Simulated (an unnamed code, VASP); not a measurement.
**One calculation of CeSb2H2O6, two programs**

```
Ce Sb O H
1.0
     2.98859    5.17638    0.00000
    -2.98859    5.17638    0.00000
     0.00000    0.00000    5.89728
Ce Sb O H
1 2 6 2
Direct
  0.00000 0.00000 0.50000
  0.66670 0.66660 0.19839
  0.33330 0.33340 0.80161
  0.81417 0.81413 0.27620
  0.37170 0.81417 0.27620
  0.81413 0.37170 0.27620
  0.62830 0.18587 0.72380
  0.18587 0.18583 0.72380
  0.18583 0.62830 0.72380
  0.66670 0.66660 0.94100
  0.33330 0.33340 0.05900
```

Alike in both runs: task relaxation of the atoms; functional PBE; k mesh 4 × 4 × 4; occupations fermi-dirac, width 0.0174 eV; no spin polarisation.

```csv
,VASP,unnamed code
version,VASP 6.6.1,unnamed code
potentials or method,"VASP PAW PBE potentials, release 64 (Ce, Sb, O, H)",PAW plane waves
plane-wave cutoff (eV),520,420
valence electrons in the cell,60,80
```

|  | VASP | unnamed code | unnamed code less VASP |
| --- | --- | --- | --- |
| gap on the k mesh at the Fermi level, each at its own relaxed structure (eV) | 2.11 | 2.07 | -0.042 |

VASP's potentials hold 60 valence electrons a cell and the unnamed code's 80, so a difference there can come from the potentials and not from the codes. The unnamed code's warnings: stress scf threshold loose, structure snapped to symmetry.

Neither program's run includes spin-orbit coupling.

Time and hardware:

|  | VASP | unnamed code |
| --- | --- | --- |
| wall time | not given | 266 s |
| run on | 1 core | 2 threads |
| processor | Intel Xeon 6975P-C (Granite Rapids) | Arm Neoverse V1 |
| launch command | `mpirun -np 1 vasp_std > vasp.out` | `dft run input.yaml --threads 2 --pin off --max-ram 3584MiB --backend cpu --events-out ev --progress --plain --runs-dir out` |

Each run was timed once on a host shared with other jobs, which can slow it. The unnamed code's time covers its whole relaxation, of 14 steps. The unnamed code was a development build.
